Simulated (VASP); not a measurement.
# CsCr16 in VASP: single point with PBE

Aim: the single point of CsCr16 with PBE.

Program: VASP 6.6.1. These are calculated values, not measurements. Logs are shortened: lines on timing, memory, paths and dates and some standing lists are left out, and cuts for length are marked.

### Step 1. The cell of the first run

The cell holds a slab with vacuum, 17 atoms: a = 4.933 Å, b = 4.933 Å, c = 25.041 Å, α = 90.00°, β = 90.00°, γ = 109.47°.

### Step 2. Single point, PBE

The input, INCAR:

```
PREC     = Accurate       # precision mode
ENCUT    = 520            # plane-wave cutoff, eV
EDIFF    = 1E-6           # SCF threshold, eV
ISMEAR   = 0              # smearing method
SIGMA    = 0.1            # smearing width, eV
LREAL    = Auto         
LASPH    = T              # aspherical terms in the spheres
NELM     = 60             # most SCF steps
ALGO     = Normal         # electronic algorithm
ISIF     = 2              # what is computed and relaxed
LWAVE    = F              # write WAVECAR
LCHARG   = F              # write CHGCAR
LDIPOL   = T            
IDIPOL   = 3            
DIPOL    = 0.5 0.5 0.474
GGA      = PE             # functional
NBANDS   = 114            # bands
```

The input, KPOINTS:

```
regular mesh
0
Gamma
  6 6 1
```

The input, POSCAR:

```
CsCr16
1.0
    4.9325862683      0.0000000000      0.0000000000
   -1.6441954228      4.6504869321      0.0000000000
    0.0000000000      0.0000000000     25.0411597348
Cr Cs
16 1
Direct
    0.2500000000      0.2500000000      0.3394411477
    0.2500000000      0.7500000000      0.3394411477
    0.7500000000      0.2500000000      0.3394411477
    0.7500000000      0.7500000000      0.3394411477
    0.5000000000      0.5000000000      0.4198575475
    0.5000000000      0.0000000000      0.4198575475
    0.0000000000      0.5000000000      0.4198575475
    0.0000000000      0.0000000000      0.4198575475
    0.7500000000      0.7500000000      0.5006318914
    0.7500000000      0.2500000000      0.5005527382
    0.2500000000      0.7500000000      0.5005527382
    0.2500000000      0.2500000000      0.5006935440
    0.0018836407      0.0018836407      0.5782928179
    0.0006403451      0.4993596549      0.5787744659
    0.4993596549      0.0006403451      0.5787744659
    0.4981163593      0.4981163593      0.5782928179
    0.7500000000      0.7500000000      0.7087018962
```

Potentials or basis: VASP PAW PBE potentials, release 64 (Cr_pv, Cs_sv).

Started as:

```
$ cat potpaw_PBE.64/Cr_pv/POTCAR potpaw_PBE.64/Cs_sv/POTCAR > POTCAR
$ mpirun -np 1 vasp_std > vasp.out
```

OUTCAR:

```text
PREC = Accurate
   ENCUT = 520
   EDIFF = 1E-6
   ISMEAR = 0
   LREAL = Auto
   LASPH = T
   NELM = 60
   ISIF = 2
   GGA = PE

 ion  position               nearest neighbor table
   1  0.250  0.250  0.339-   2 2.47   2 2.47   3 2.47   3 2.47   5 2.47   8 2.47   4 2.85   4 2.85
                             6 2.85   7 2.85
   2  0.250  0.750  0.339-   1 2.47   1 2.47   4 2.47   4 2.47   6 2.47   7 2.47   3 2.85   3 2.85
                             8 2.85   5 2.85
   3  0.750  0.250  0.339-   4 2.47   4 2.47   1 2.47   1 2.47   6 2.47   7 2.47   2 2.85   2 2.85
                             8 2.85   5 2.85
   4  0.750  0.750  0.339-   3 2.47   3 2.47   2 2.47   2 2.47   5 2.47   8 2.47   1 2.85   1 2.85
                             6 2.85   7 2.85
   5  0.500  0.500  0.420-   6 2.47   6 2.47   7 2.47   7 2.47   1 2.47   4 2.47   9 2.47  12 2.47
                             8 2.85   8 2.85   3 2.85   2 2.85  10 2.85  11 2.85
   6  0.500  0.000  0.420-   5 2.47   5 2.47   8 2.47   8 2.47   2 2.47   3 2.47  10 2.47  11 2.47
                             7 2.85   7 2.85   1 2.85   4 2.85   9 2.85  12 2.86
   7  0.000  0.500  0.420-   8 2.47   8 2.47   5 2.47   5 2.47   2 2.47   3 2.47  10 2.47  11 2.47
                             6 2.85   6 2.85   1 2.85   4 2.85   9 2.85  12 2.86
   8  0.000  0.000  0.420-   7 2.47   7 2.47   6 2.47   6 2.47   1 2.47   4 2.47   9 2.47  12 2.47
                             5 2.85   5 2.85   3 2.85   2 2.85  10 2.85  11 2.85
   9  0.750  0.750  0.501-  13 2.42  16 2.42  10 2.47  10 2.47  11 2.47  11 2.47   5 2.47   8 2.47
                            15 2.81  14 2.81  12 2.85  12 2.85   7 2.85   6 2.85
  10  0.750  0.250  0.501-  14 2.42  15 2.42   9 2.47   9 2.47  12 2.47  12 2.47   6 2.47   7 2.47
                            13 2.80  16 2.80  11 2.85  11 2.85   5 2.85   8 2.85
  11  0.250  0.750  0.501-  14 2.42  15 2.42   9 2.47   9 2.47  12 2.47  12 2.47   6 2.47   7 2.47
                            13 2.80  16 2.80  10 2.85  10 2.85   5 2.85   8 2.85
  12  0.250  0.250  0.501-  13 2.40  16 2.40  11 2.47  11 2.47  10 2.47  10 2.47   5 2.47   8 2.47
                            15 2.80  14 2.80   9 2.85   9 2.85   7 2.86   6 2.86
  13  0.002  0.002  0.578-  12 2.40   9 2.42  14 2.46  15 2.46  14 2.48  15 2.48  11 2.80  10 2.80
                            16 2.83  16 2.87
  14  0.001  0.499  0.579-  11 2.42  10 2.42  13 2.46  16 2.46  13 2.48  16 2.48  12 2.80   9 2.81
                            15 2.85  15 2.85
  15  0.499  0.001  0.579-  11 2.42  10 2.42  16 2.46  13 2.46  16 2.48  13 2.48  12 2.80   9 2.81
                            14 2.85  14 2.85
  16  0.498  0.498  0.578-  12 2.40   9 2.42  15 2.46  14 2.46  15 2.48  14 2.48  11 2.80  10 2.80
                            13 2.83  13 2.87
  17  0.750  0.750  0.709-

  LATTYP: Found a base centered orthorhombic cell.
 ALAT       =     5.6956600196
 B/A-ratio  =     1.4142135624
 C/A-ratio  =     4.3965334393

  Lattice vectors:

 A1 = (   4.9325862683,   0.0000000000,   0.0000000000)
 A2 = (  -1.6441954228,   4.6504869321,   0.0000000000)
 A3 = (   0.0000000000,   0.0000000000,  25.0411597348)

Analysis of symmetry for initial positions (statically):
=====================================================================
[... 169 lines left out ...]
   GGA     = PE    functional components
   LHFCALC =     F    Hartree Fock is set to
   AEXX    =    0.0000 exact exchange contribution
   IVDW    =     0    specifies the selected vdW correction
   LEPSILON=     F    determine dielectric tensor
   LRPA    =     F    only Hartree local field effects (RPA)
 non-spin polarized calculation
 Gauss-broadening in eV      SIGMA  =   0.10
  energy-cutoff  :      520.00
  volume of cell :      574.42
 maximum number of plane-waves:     15505
 NGX is ok and might be reduce to    40
   NGX = 19   NGY = 19   NGZ = 93

 dipolmoment           0.000000      0.000000      0.319181 electrons x Angstroem

 number of electron     201.0000093 magnetization

 dipolmoment           0.000000      0.000000     -0.411358 electrons x Angstroem

 Free energy of the ion-electron system (eV)
  ---------------------------------------------------
  ext. energy  EPLUGINS =         0.00000000
  ---------------------------------------------------
  free energy    TOTEN  =      -144.84390439 eV

  energy without entropy =     -144.76348044  energy(sigma->0) =     -144.80369242

 E-fermi :   1.7902     XC(G=0):  -6.1298

 val. band max:        1.7893976497   @ k =   0.5000   0.5000   0.0000
 cond. band min:       1.8113564194   @ k =   0.3333   0.3333   0.0000
 fundamental gap:      0.0219587697
 Fermi energy:         1.7902112557

 k-point     1 :       0.0000    0.0000    0.0000
  band No.  band energies     occupation
      1     -41.8613      2.00000
      2     -41.8528      2.00000
      3     -41.8474      2.00000
      4     -41.8447      2.00000
      5     -41.8444      2.00000
      6     -41.7808      2.00000
[... 1484 lines left out ...]
    111       2.1095      0.00001
    112       2.1175      0.00000
 [bands above 112 left out]

------------------------ aborting loop because EDIFF is reached ----------------------------------------

 vacuum level on the upper side and lower side of the slab       (xc-potential included)        -2.224         1.147

  FORCE on cell =-STRESS in cart. coord.  units (eV):
  Direction    XX          YY          ZZ          XY          YZ          ZX
  --------------------------------------------------------------------------------------
  -------------------------------------------------------------------------------------
  Total      -11.2559189    -11.7567732     -3.7842239     -0.7083149      0.0000000      0.0000000
  in kB      -31.3952525    -32.7922461    -10.5550392     -1.9756473      0.0000000      0.0000000
  external PRESSURE =     -24.9141793 kB  Pullay stress =       0.0000000 kB

 VOLUME and BASIS-vectors are now :
 -----------------------------------------------------------------------------
  energy-cutoff  :      520.00
  volume of cell :      574.42
      direct lattice vectors                 reciprocal lattice vectors
     4.932586268  0.000000000  0.000000000     0.202733403  0.071677082  0.000000000
    -1.644195423  4.650486932  0.000000000     0.000000000  0.215031246  0.000000000
     0.000000000  0.000000000 25.041159735     0.000000000  0.000000000  0.039934253

 POSITION                                       TOTAL-FORCE (eV/Angst)
 -----------------------------------------------------------------------------------
      0.82210      1.16262      8.50000        -0.000000      0.000000      0.452410
     -0.00000      3.48787      8.50000        -0.000000      0.000000      0.442505
      3.28839      1.16262      8.50000        -0.000000     -0.000000      0.442505
      2.46629      3.48787      8.50000        -0.000000     -0.000000      0.453807
      1.64420      2.32524     10.51372         0.007205      0.010189     -0.452287
      2.46629      0.00000     10.51372        -0.003030      0.002143     -0.422001
[... 9 lines left out ...]
      1.63800      2.31648     14.48112        -0.002470     -0.003492     -0.007198
      2.46629      3.48787     17.74672        -0.000000      0.000000      0.011025
 -----------------------------------------------------------------------------------
    total drift:                               -0.000002     -0.000002     -0.007205

  FREE ENERGIE OF THE ION-ELECTRON SYSTEM (eV)
  ---------------------------------------------------
  free  energy   TOTEN  =      -144.8439043918 eV

  energy  without entropy=     -144.7634804384  energy(sigma->0) =     -144.80369242

 vacuum level on the upper side and lower side of the slab         2.859         6.300
```

OSZICAR:

```text
N       E                     dE             d eps       ncg     rms          rms(c)
DAV:   1     0.235667290919E+04    0.23567E+04   -0.12242E+05  3884   0.175E+03
DAV:   2     0.296534456082E+02   -0.23270E+04   -0.22841E+04  3068   0.527E+02
DAV:   3    -0.153991470696E+03   -0.18364E+03   -0.17870E+03  4472   0.139E+02
[... 32 lines left out ...]
DAV:  36    -0.144843897020E+03   -0.13176E-04   -0.41547E-06  2456   0.967E-03    0.440E-03
DAV:  37    -0.144843900138E+03   -0.31184E-05   -0.77310E-07  2006   0.362E-03    0.342E-03
DAV:  38    -0.144843901594E+03   -0.14563E-05   -0.33679E-07  1930   0.265E-03    0.248E-03
DAV:  39    -0.144843903874E+03   -0.22793E-05   -0.34425E-07  1882   0.193E-03    0.110E-03
DAV:  40    -0.144843904392E+03   -0.51807E-06   -0.14317E-07  1850   0.114E-03
   1 F= -.14484390E+03 E0= -.14480369E+03  d E =-.804240E-01
```

Run time: 74 min. Hardware: 1 thread of Intel Xeon 8259CL, shared host; peak memory 0.96 GiB.

Results:

```
Free energy            : -144.8439 eV
Largest force          : 0.454 eV/Å
Band gap on the k mesh : zero (an odd number of electrons rules out a gap without spin polarisation)
```

Forces on the atoms (eV/Å):
```
Cr   0.000  0.000  0.452
Cr   0.000  0.000  0.443
Cr   0.000  0.000  0.443
Cr   0.000  0.000  0.454
Cr   0.007  0.010 -0.452
Cr  -0.003  0.002 -0.422
Cr   0.003 -0.002 -0.422
Cr  -0.007 -0.010 -0.452
Cr   0.000  0.000 -0.011
Cr   0.000  0.000 -0.007
Cr   0.000  0.000 -0.007
Cr   0.000  0.000 -0.005
Cr   0.002  0.003 -0.007
Cr  -0.003  0.002 -0.004
Cr   0.003 -0.002 -0.004
Cr  -0.002 -0.003 -0.007
Cs   0.000  0.000  0.011
```

Caveat: spin-orbit coupling is left out, which moves the levels of the heavy elements; the run has no spin polarisation.

The gap in the log of VASP goes by the Fermi energy; the results here count the filled bands.